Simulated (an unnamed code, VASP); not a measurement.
One calculation of Ga, two programs

File INCAR:

```
SYSTEM = Ga
PREC = Accurate
ENCUT = 520
EDIFF = 1E-6
ISMEAR = -1
SIGMA = 0.05
LREAL = .FALSE.
LASPH = .TRUE.
NELM = 150
ALGO = Normal
ISIF = 2
LWAVE = .FALSE.
LCHARG = .FALSE.
LNONCOLLINEAR = .TRUE.
MAGMOM = 0 0 0 0 0 0
LORBIT = 11
LSORBIT = .TRUE.
GGA_COMPAT = .FALSE.
LORBMOM = .TRUE.
GGA = PS
NBANDS = 38
```

File KPOINTS:

```
Automatic mesh
0
G
  8 8 6
  0 0 0
```

File POSCAR:

```
Ga
1.0
    1.3830000000     -4.0265000000      0.0000000000
    1.3830000000      4.0265000000      0.0000000000
   -0.1174474948      0.0000000000      3.3299294416
Ga
2
Direct
    0.1310000000      0.8690000000      0.7500000000
    0.8690000000      0.1310000000      0.2500000000
```

File input.yaml:

```yaml
crystal:
  lattice:
    - [1.383, -4.0265, 0.0]
    - [1.383, 4.0265, 0.0]
    - [-0.1174474948, 0.0, 3.3299294416]
  atoms:
    - { symbol: Ga, position: [0.131, 0.869, 0.75] }
    - { symbol: Ga, position: [0.869, 0.131, 0.25] }
kpoints:
  mp_grid: { grid: [8, 8, 6] }
  band_path:
    path:
      - [0.0, 0.0, 0.0]
      - [-0.2794936799, -0.2794936799, 0.0025046701]
      - [-0.2865069778, -0.2865069778, 0.4818696886]
      - [-0.2724803819, -0.2724803819, 0.5231396517]
      - [0.0, 0.0, 0.5]
      - [-0.5, 0.5, 0.5]
      - [-0.7134930222, 0.2865069778, 0.5181303114]
    npoints: 12
scf:
  occupations: { method: fermi_dirac, width: 0.05 }
hamiltonian:
  xc: pbesol
  pseudopotentials: { kind: all_electron, lapw: { basis_error: 0.001 } }
magnetization:
  noncollinear: true
  spin_orbit: true
output:
  forces: true
  stress: true
  eigenvalues: true
```

Alike in both runs: functional PBEsol; k mesh 8 × 8 × 6; occupations fermi-dirac, width 0.05 eV; non-collinear spin, spin-orbit coupling.

|  | VASP | unnamed code |
| --- | --- | --- |
| version | VASP 6.6.1 | unnamed code |
| potentials or method | VASP PAW PBE potentials, release 64 (Ga_d), cutoff 520 eV | all-electron LAPW, relativistic spinors |
| task | single point | band structure |

|  | VASP | unnamed code | unnamed code less VASP |
| --- | --- | --- | --- |
| pressure (GPa) | -1.6 | -1.7 | -0.12 |
| traceless stress, the component that is largest in VASP (GPa) | -1.90 | -1.91 | -0.013 |
| rms of the force components (eV/Å) | 0.119 | 0.119 | +0.0002 |

VASP's potentials were made for PBE, not for PBEsol. Atom by atom the forces differ by 0.000 eV/Å (rms over components). The unnamed code ran all-electron here, and VASP with PAW potentials.

Noted on the unnamed code's run: the k mesh is thin for a metal, which can move the energy by tens of meV per atom.

Cost of the runs:

- unnamed code: 7.2 min of wall time on 1 thread of an Intel Xeon at 2.5 GHz (Skylake/Cascade Lake), started by `dft run input.yaml --threads 1 --pin off --max-ram 3072MiB --backend cpu --events-out ev --progress --plain --runs-dir out`.

Each run was timed once on a host shared with other jobs, which can slow it. A time includes anything else that the run computed. The unnamed code was a development build.
